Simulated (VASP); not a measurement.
# Pt: single point with PBEsol

Pt:

```xyz
1
Lattice="-1.5842 1.5842 1.7110 1.5842 -1.5842 1.7110 1.5842 1.5842 -1.7110" Properties=species:S:1:pos:R:3 pbc="T T T"
Pt    0.0000    0.0000    0.0000
```

This cell differs from its parent crystal: strain +0.000 along x and y, +0.080 along z.

```json
{
  "Program": "VASP 6.6.1",
  "Task": "single point",
  "Functional": "PBEsol",
  "Potentials or basis": "VASP PAW PBE potentials, release 64 (Pt)",
  "Cutoff": "500 eV",
  "k mesh": "22 × 22 × 22",
  "Occupations": "gaussian, width 0.15 eV",
  "Spin": "no spin polarisation"
}
```

```
Pressure               : -24.8 GPa
Band gap on the k mesh : zero (bands 5 and 6 overlap by 1.81 eV)
```

Stress tensor (GPa, compression positive):
```
-26.12   0.00   0.00
  0.00 -26.12   0.00
  0.00   0.00 -22.02
```

Levels at points of the mesh, in eV from the Fermi level:
```
           k point  band 3  band 4  band 5  band 6  band 7  band 8
(0.00, 0.00, 0.00)   -3.22   -2.68   -1.25   -0.59   16.24   17.52
(0.50, 0.00, 0.00)   -1.44   -0.52    0.33    0.80    5.39   13.51
(0.50, 0.50, 0.00)   -0.58   -0.38    0.78    0.94    5.99   12.57
(0.50, 0.50, 0.50)    0.31    0.49    0.49    6.01    8.17    8.17
```

Wall time 67 s on 1 thread of Intel(R) Xeon(R) Processor (Emerald Rapids), on a shared host, peak memory 0.27 GiB.

Caveat: the cell differs from its parent crystal (strain +0.000 along x and y, +0.080 along z); the cell stands under tension; the PAW data sets were made with another functional, which shifts forces and pressure a little; spin-orbit coupling is left out, which moves the levels of the heavy elements.
